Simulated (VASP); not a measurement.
# ScSi2 (P6/mmm) in VASP: a series of runs, part 3 of 3

VASP 6.6.1.

## (5) Single point, PBE+D3(BJ)+U

The input, INCAR:

```
SYSTEM = ScSi2
ALGO = Normal
EDIFF = 1E-6
ENCUT = 500
GGA = PE
GGA_COMPAT = .False.
ISIF = 2
ISMEAR = -1
IVDW = 12
LASPH = .True.
LCHARG = .True.
LDAU = .True.
LDAUJ = 0 0
LDAUL = 2 -1
LDAUPRINT = 1
LDAUTYPE = 2
LDAUU = 6 0
LELF = .True.
LMAXMIX = 4
LREAL = .False.
LVHAR = .True.
LWAVE = .False.
NBANDS = 16
NELM = 200
PREC = Accurate
SIGMA = 0.1
```

The input, KPOINTS:

```
k-points
0
Gamma
  8 8 7
  0 0 0
```

The input, POSCAR:

```
ScSi2
1.0
    3.6600000000      0.0000000000      0.0000000000
   -1.8300000000      3.1696529779      0.0000000000
    0.0000000000      0.0000000000      3.8700000000
Sc Si
1 2
Direct
    0.0000000000      0.0000000000      0.0000000000
    0.6666666667      0.3333333333      0.5000000000
    0.3333333333      0.6666666667      0.5000000000
```

Potentials or basis: VASP PAW PBE potentials, release 64 (Sc_sv, Si).

The run is started by

```
> cat potpaw_PBE.64/Sc_sv/POTCAR potpaw_PBE.64/Si/POTCAR > POTCAR
> mpirun -np 1 vasp_std > vasp.out
```

OUTCAR:

```text
SYSTEM = ScSi2
   EDIFF = 1E-6
   ENCUT = 500
   GGA = PE
   ISIF = 2
   ISMEAR = -1
   IVDW = 12
   LASPH = .True.
   LREAL = .False.
   NELM = 200
   PREC = Accurate
 IVDW          = 12

 ion  position               nearest neighbor table
   1  0.000  0.000  0.000-   2 2.87   3 2.87   2 2.87   3 2.87   2 2.87   2 2.87   3 2.87   3 2.87
                             2 2.87   2 2.87   3 2.87   3 2.87
   2  0.667  0.333  0.500-   3 2.11   3 2.11   3 2.11   1 2.87   1 2.87   1 2.87   1 2.87   1 2.87
                             1 2.87
   3  0.333  0.667  0.500-   2 2.11   2 2.11   2 2.11   1 2.87   1 2.87   1 2.87   1 2.87   1 2.87
                             1 2.87

  LATTYP: Found a hexagonal cell.
 ALAT       =     3.6600000000
 C/A-ratio  =     1.0573770492

  Lattice vectors:

 A1 = (   3.6600000000,   0.0000000000,   0.0000000000)
 A2 = (  -1.8300000000,   3.1696529779,   0.0000000000)
 A3 = (   0.0000000000,   0.0000000000,   3.8700000000)

Analysis of symmetry for initial positions (statically):
=====================================================================
 Subroutine PRICEL returns:
 Original cell was already a primitive cell.

 Routine SETGRP: Setting up the symmetry group for a
 hexagonal supercell.

 Subroutine GETGRP returns: Found 24 space group operations
 (whereof 24 operations were pure point group operations)
 out of a pool of 24 trial point group operations.

The static configuration has the point symmetry D_6h.

Analysis of symmetry for dynamics (positions and initial velocities):
=====================================================================
 Subroutine PRICEL returns:
 Original cell was already a primitive cell.

 Routine SETGRP: Setting up the symmetry group for a
 hexagonal supercell.

 Subroutine GETGRP returns: Found 24 space group operations
 (whereof 24 operations were pure point group operations)
 out of a pool of 24 trial point group operations.

The dynamic configuration has the point symmetry D_6h.

 Subroutine INISYM returns: Found 24 space group operations
 (whereof 24 operations are pure point group operations),
 and found     1 'primitive' translations

----------------------------------------------------------------------------------------

                                     Primitive cell

  volume of cell :      44.8956

  direct lattice vectors                    reciprocal lattice vectors
     3.660000000  0.000000000  0.000000000     0.273224044  0.157745975  0.000000000
    -1.830000000  3.169652978  0.000000000     0.000000000  0.315491950  0.000000000
     0.000000000  0.000000000  3.870000000     0.000000000  0.000000000  0.258397933

  length of vectors
     3.660000000  3.660000000  3.870000000     0.315491950  0.315491950  0.258397933

  position of ions in fractional coordinates (direct lattice)
     0.000000000  0.000000000  0.000000000
     0.666666667  0.333333333  0.500000000
     0.333333333  0.666666667  0.500000000

[... 96 lines left out ...]
     AMIX     =   0.40;   BMIX     =  1.00
     AMIX_MAG =   1.60;   BMIX_MAG =  1.00
  volume/ion in A,a.u.               =      14.97       100.99
  Fermi-wavevector in a.u.,A,eV,Ry     =   1.229112  2.322685 20.554542  1.510716
  Thomas-Fermi vector in A             =   2.364012
   LORBIT       =      0    0 simple, 1 ext, 2 COOP (PROOUT), +10 PAW based schemes
 LDA+U is selected, type is set to LDAUTYPE =  2
   angular momentum for each species LDAUL =     2   -1
   U (eV)           for each species LDAUU =   6.0  0.0
   J (eV)           for each species LDAUJ =   0.0  0.0
   GGA     = PE    functional components
   LHFCALC =     F    Hartree Fock is set to
   AEXX    =    0.0000 exact exchange contribution
   IVDW    =    12    specifies the selected vdW correction
   LEPSILON=     F    determine dielectric tensor
   LRPA    =     F    only Hartree local field effects (RPA)
 non-spin polarized calculation
  energy-cutoff  :      500.00
  volume of cell :       44.90
 maximum number of plane-waves:      1160
 NGX is ok and might be reduce to    28

atom =   1  type =  1  l = 2

 onsite density matrix

spin component  1

  0.0832  0.0000  0.0000 -0.0000  0.0000
  0.0000  0.0981 -0.0000 -0.0000  0.0000
  0.0000 -0.0000  0.0923  0.0000  0.0000
 -0.0000 -0.0000  0.0000  0.0981  0.0000
  0.0000  0.0000  0.0000  0.0000  0.0832

spin component  2

  0.0832  0.0000  0.0000 -0.0000  0.0000
  0.0000  0.0981 -0.0000 -0.0000  0.0000
  0.0000 -0.0000  0.0923  0.0000  0.0000
 -0.0000 -0.0000  0.0000  0.0981  0.0000
  0.0000  0.0000  0.0000  0.0000  0.0832

 occupancies and eigenvectors

  o =  0.0832  v =  0.0000 -0.0000  0.0000 -0.0000 -1.0000  0.0000  0.0000  0.0000  0.0000  0.0000      0.0000  0.0000  0.0000  0.0000  0.0000  0.0000  0.0000  0.0000  0.0000  0.0000
  o =  0.0832  v =  0.0000  0.0000  0.0000  0.0000  0.0000  0.0000 -0.0000  0.0000 -0.0000 -1.0000      0.0000  0.0000  0.0000  0.0000  0.0000  0.0000  0.0000  0.0000  0.0000  0.0000
  o =  0.0832  v =  1.0000  0.0000  0.0000  0.0000  0.0000  0.0000  0.0000  0.0000  0.0000  0.0000      0.0000  0.0000  0.0000  0.0000  0.0000  0.0000  0.0000  0.0000  0.0000  0.0000
  o =  0.0832  v =  0.0000  0.0000  0.0000  0.0000  0.0000  1.0000  0.0000  0.0000  0.0000  0.0000      0.0000  0.0000  0.0000  0.0000  0.0000  0.0000  0.0000  0.0000  0.0000  0.0000
  o =  0.0923  v =  0.0000 -0.0000  1.0000  0.0000  0.0000  0.0000  0.0000  0.0000  0.0000  0.0000      0.0000  0.0000  0.0000  0.0000  0.0000  0.0000  0.0000  0.0000  0.0000  0.0000
  o =  0.0923  v =  0.0000  0.0000  0.0000  0.0000  0.0000  0.0000 -0.0000  1.0000  0.0000  0.0000      0.0000  0.0000  0.0000  0.0000  0.0000  0.0000  0.0000  0.0000  0.0000  0.0000
  o =  0.0981  v =  0.0000  0.0000  0.0000  0.0000  0.0000  0.0000 -0.0000 -0.0000  1.0000 -0.0000      0.0000  0.0000  0.0000  0.0000  0.0000  0.0000  0.0000  0.0000  0.0000  0.0000
  o =  0.0981  v =  0.0000 -0.0000 -0.0000  1.0000 -0.0000  0.0000  0.0000  0.0000  0.0000  0.0000      0.0000  0.0000  0.0000  0.0000  0.0000  0.0000  0.0000  0.0000  0.0000  0.0000
  o =  0.0981  v =  0.0000  1.0000  0.0000  0.0000 -0.0000  0.0000  0.0000  0.0000  0.0000  0.0000      0.0000  0.0000  0.0000  0.0000  0.0000  0.0000  0.0000  0.0000  0.0000  0.0000
  o =  0.0981  v =  0.0000  0.0000  0.0000  0.0000  0.0000  0.0000  1.0000  0.0000  0.0000 -0.0000      0.0000  0.0000  0.0000  0.0000  0.0000  0.0000  0.0000  0.0000  0.0000  0.0000

 number of electron      18.9999998 magnetization

 Free energy of the ion-electron system (eV)
  ---------------------------------------------------
  ext. energy  EPLUGINS =         0.00000000
  ---------------------------------------------------
  free energy    TOTEN  =       -14.45821648 eV

  energy without entropy =      -14.40580076  energy(sigma->0) =      -14.43200862

 E-fermi :   9.8000     XC(G=0): -11.2644

 val. band max:        9.7756564947   @ k =   0.2500  -0.0000   0.0000
 cond. band min:       9.8106331002   @ k =   0.1250  -0.0000   0.2857
 fundamental gap:      0.0349766055
 Fermi energy:         9.7999857962

 k-point     1 :       0.0000    0.0000    0.0000
  band No.  band energies     occupation
      1     -41.6647      2.00000
      2     -20.2800      2.00000
      3     -20.2254      2.00000
      4     -20.2254      2.00000
      5      -4.3813      2.00000
      6       5.8143      2.00000
[... 433 lines left out ...]
      3     -20.2964      2.00000
      4     -20.2443      2.00000
      5      -2.1330      2.00000
      6       1.3634      2.00000
[... 8 lines left out ...]
     15      14.3112      0.00000
     16      15.0051      0.00000

 [... further k-points ...]

------------------------ aborting loop because EDIFF is reached ----------------------------------------

 Edisp (eV)   -1.46075

 E8    (eV) :    -0.6424

  FORCE on cell =-STRESS in cart. coord.  units (eV):
  Direction    XX          YY          ZZ          XY          YZ          ZX
  --------------------------------------------------------------------------------------
  -------------------------------------------------------------------------------------
  Total      10.97799    10.97799     1.95287     0.00000    -0.00000     0.00000
  in kB     391.76851   391.76851    69.69142     0.00000    -0.00000     0.00000
  external pressure =      284.41 kB  Pullay stress =        0.00 kB

 VOLUME and BASIS-vectors are now :
 -----------------------------------------------------------------------------
  energy-cutoff  :      500.00
  volume of cell :       44.90
      direct lattice vectors                 reciprocal lattice vectors
     3.660000000  0.000000000  0.000000000     0.273224044  0.157745975  0.000000000
    -1.830000000  3.169652978  0.000000000     0.000000000  0.315491950  0.000000000
     0.000000000  0.000000000  3.870000000     0.000000000  0.000000000  0.258397933

 POSITION                                       TOTAL-FORCE (eV/Angst)
 -----------------------------------------------------------------------------------
      0.00000      0.00000      0.00000         0.000000      0.000000      0.000000
      1.83000      1.05655      1.93500         0.000000     -0.000000      0.000000
     -0.00000      2.11310      1.93500        -0.000000      0.000000      0.000000
 -----------------------------------------------------------------------------------
    total drift:                               -0.000000      0.000000      0.000000

  FREE ENERGIE OF THE ION-ELECTRON SYSTEM (eV)
  ---------------------------------------------------
  free  energy   TOTEN  =       -15.9189646466 eV

  energy  without entropy=      -15.8665489215  energy(sigma->0) =      -15.89275678
```

stdout:

```text
POSCAR found type information on POSCAR ScSi
 POSCAR found :  2 types and       3 ions
 scaLAPACK will be used
 LDA part: xc-table for (Slater+PW92), standard interpolation
 POSCAR, INCAR and KPOINTS ok, starting setup
 FFT: planning ... GRIDC
 FFT: planning ... GRID_SOFT
 FFT: planning ... GRID
 WAVECAR not read
 entering main loop
```

Run time: 24 s. Hardware: 1 thread of Intel Xeon Platinum 8488C (Sapphire Rapids), shared host; peak memory 0.17 GiB.

Results:

```
Free energy                : -15.9190 eV
Pressure                   : 28.4 GPa
Band gap on the k mesh     : zero (an odd number of electrons rules out a gap without spin polarisation)
Dispersion energy per atom : -0.487 eV
```

Stress tensor (GPa, compression positive):
```
39.18  0.00  0.00
 0.00 39.18  0.00
 0.00  0.00  6.97
```

Eigenvalues of the final occupation matrices:
```
    site  spin  trace               eigenvalues
site 1 d     1   0.45  0.08 0.08 0.09 0.10 0.10
site 1 d     2   0.45  0.08 0.08 0.09 0.10 0.10
```

Caveat: the stress differs along the axes, from 7 to 39 GPa; an odd number of electrons without spin polarisation forces a metal; a magnetic or distorted state may lie lower; U without spin polarisation on a metal has little footing; the U is typed as a test and isn't derived for this compound.

## (6) Overview

| task | level | U | cell | k mesh | cutoff (eV) | smearing | grid for exact exchange (PRECFOCK) | share of exact exchange | gap on the mesh (eV) | pressure (GPa) |
| --- | --- | --- | --- | --- | --- | --- | --- | --- | --- | --- |
| relaxation of cell and atoms | r2SCAN | - | relaxed to 20 GPa from a = 3.660, b = 3.660, c = 3.870 Å, angles 90.0, 90.0, 120.0°, 3 atoms | 8 × 8 × 7 | 600 | fermi-dirac 0.05 eV | - | - | none | 20.0 |
| single point | PBE | - | a = 3.708, b = 3.708, c = 3.921 Å, angles 90.0, 90.0, 120.0°, 3 atoms | 8 × 8 × 7 | 500 | fermi-dirac 0.05 eV | - | - | none | 17.9 |
| single point | PBE0 | - | a = 3.660, b = 3.660, c = 3.870 Å, angles 90.0, 90.0, 120.0°, 3 atoms | 4 × 4 × 4 | 400 | fermi-dirac 0.1 eV | Normal | 0.25 | none | 23.9 |
| single point | PBE+D3(BJ)+U | Sc d U = 6.0 eV | a = 3.660, b = 3.660, c = 3.870 Å, angles 90.0, 90.0, 120.0°, 3 atoms | 8 × 8 × 7 | 500 | fermi-dirac 0.1 eV | - | - | none | 28.4 |

Alike in all rows: potentials or basis VASP PAW PBE potentials, release 64 (Sc_sv, Si); no spin polarisation.

Caveats: some runs use coarse meshes; an odd number of electrons without spin polarisation forces a metal; a magnetic or distorted state may lie lower; the PAW data sets were made with another functional, which shifts forces and pressure a little (at least some runs); the cell is relaxed towards a set pressure, so the run minimises the enthalpy, not the energy (at least some runs); the stress differs along the axes, from -2 to 28 GPa (at least some runs); the stress differs along the axes, from 7 to 39 GPa (at least some runs); U without spin polarisation on a metal has little footing (at least some runs).

Absolute energies hang on the potentials; compare differences alone.

The gap in the log of VASP goes by the Fermi energy; the results here count the filled bands.